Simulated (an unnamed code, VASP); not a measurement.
**GaGe in VASP and in the unnamed code**

POSCAR

```
GaGe
1.0
    4.0981702900      0.0000000000      0.0000000000
    2.0490851450      3.5491195802      0.0000000000
    2.0490851450      1.1830398601      3.3461420298
Ge Ga
1 1
Direct
    0.0000000000      0.0000000000      0.0000000000
    0.2500000000      0.2500000000      0.2500000000
```

Contents of INCAR.step1:

```
PREC     = Accurate       # precision mode
ENCUT    = 520            # plane-wave cutoff, eV
EDIFF    = 1E-5           # SCF threshold, eV
ISMEAR   = 0              # smearing method
SIGMA    = 0.1            # smearing width, eV
LREAL    = False          # projectors in reciprocal space
LASPH    = True           # aspherical terms in the spheres
NELM     = 60             # most SCF steps
ALGO     = Normal         # electronic algorithm
ISIF     = 2              # what is computed and relaxed
LWAVE    = True           # write WAVECAR
LCHARG   = False          # write CHGCAR
NBANDS   = 20             # bands
GGA      = PE             # functional
```

Contents of INCAR.step2:

```
PREC     = Accurate       # precision mode
ENCUT    = 520            # plane-wave cutoff, eV
EDIFF    = 1E-6           # SCF threshold, eV
ISMEAR   = 0              # smearing method
SIGMA    = 0.1            # smearing width, eV
LREAL    = False          # projectors in reciprocal space
LASPH    = True           # aspherical terms in the spheres
NELM     = 60             # most SCF steps
ALGO     = Normal         # electronic algorithm
ISIF     = 2              # what is computed and relaxed
LWAVE    = False          # write WAVECAR
LCHARG   = False          # write CHGCAR
GGA      = PE             # functional
LHFCALC  = True           # exact exchange
HFSCREEN = 0.2079         # screening, 1/A
PRECFOCK = Normal       
NBANDS   = 20             # bands
ISTART   = 1
```

File KPOINTS:

```
regular mesh
0
Gamma
  4 4 4
```

input.yaml

```yaml
crystal:
  lattice:
    - [4.09817029, 0.0, 0.0]
    - [2.049085145, 3.5491195802, 0.0]
    - [2.049085145, 1.1830398601, 3.3461420298]
  atoms:
    - { symbol: Ge, position: [0.0, 0.0, 0.0] }
    - { symbol: Ga, position: [0.25, 0.25, 0.25] }
kpoints:
  mp_grid: { grid: [4, 4, 4] }
scf:
  occupations: { method: gaussian, width: 0.1 }
hamiltonian:
  xc: hse06
  pseudopotentials: { kind: all_electron, datasets: crystal }
output:
  forces: true
  stress: true
```

Alike in both runs: task single point; functional HSE06; k mesh 4 × 4 × 4; occupations gaussian, width 0.1 eV; no spin polarisation.

|  | VASP | unnamed code |
| --- | --- | --- |
| version | VASP 6.6.1 | unnamed code |
| potentials or method | VASP PAW PBE potentials, release 64 (Ge_d, Ga_d), cutoff 520 eV | all-electron PAW datasets made for the crystal |

```csv
,VASP,unnamed code,unnamed code less VASP
gap on the k mesh at the Fermi level (eV),none,none,-
pressure (GPa),-1.7,-1.7,-0.05
```

A gap of «none» marks a metal or a gap that the smearing closes. The unnamed code ran all-electron here, and VASP with PAW potentials.

The k mesh is coarse, so the values compare programs but aren't converged. Noted on the unnamed code's run: the k mesh is thin for a metal, which can move the energy by tens of meV per atom.

Run times:

- unnamed code: 56 s of wall time on 1 thread of an Arm Neoverse V1, started by `dft run input.yaml --threads 1 --pin off --max-ram 3072MiB --backend cpu --events-out ev --progress --plain --runs-dir out`.

Each run was timed once on a host shared with other jobs, which can slow it. A time includes anything else that the run computed. The unnamed code was a development build.
